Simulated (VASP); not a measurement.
Crystal: Rb.

```xyz
1
Lattice="-2.8025 2.8025 2.8025 2.8025 -2.8025 2.8025 2.8025 2.8025 -2.8025" Properties=species:S:1:pos:R:3 pbc="T T T"
Rb    0.0000    0.0000    0.0000
```

| Quantity | Value |
| --- | --- |
| Program | VASP 6.6.1 |
| Task | relaxation of cell and atoms |
| Functional | r2SCAN |
| Dispersion | D4 |
| Potentials or basis | VASP PAW PBE potentials, release 64 (Rb_sv) |
| Cutoff | 550 eV |
| k mesh | 8 × 8 × 8 |
| Occupations | methfessel-paxton, width 0.1 eV |
| Spin | no spin polarisation |

At the start: pressure 0.2 GPa; volume 88.04 Å³/atom.

Task: How do energy, volume and symmetry change on relaxing?

Result: Over 3 steps the energy falls by 3.6 meV/atom and the volume is 93.77 Å³/atom (+6.5 %); space group Im-3m (No. 229, to 0.1 Å) before and after.

Step by step:
```
step  energy change (eV)  largest force (eV/Å)  pressure (GPa)  volume (Å³)
   1              0.0000                0.0000            0.20        88.04
   2             -0.0015                0.0000            0.15        89.46
   3             -0.0036                0.0000            0.01        93.77
```

Final structure:
```xyz
1
Lattice="-2.8620 2.8620 2.8620 2.8620 -2.8620 2.8620 2.8620 2.8620 -2.8620" Properties=species:S:1:pos:R:3 pbc="T T T"
Rb    0.0000    0.0000    0.0000
```

Caveat: the PAW data sets were made with another functional, which shifts forces and pressure a little.

The r2SCAN+D4 cell relaxation behind this took 7.7 min of wall time on one MPI rank of Intel Xeon 8481C. The command was `mpirun -np 1 vasp_std > vasp.out`. The host was shared with other jobs, which can slow a run.
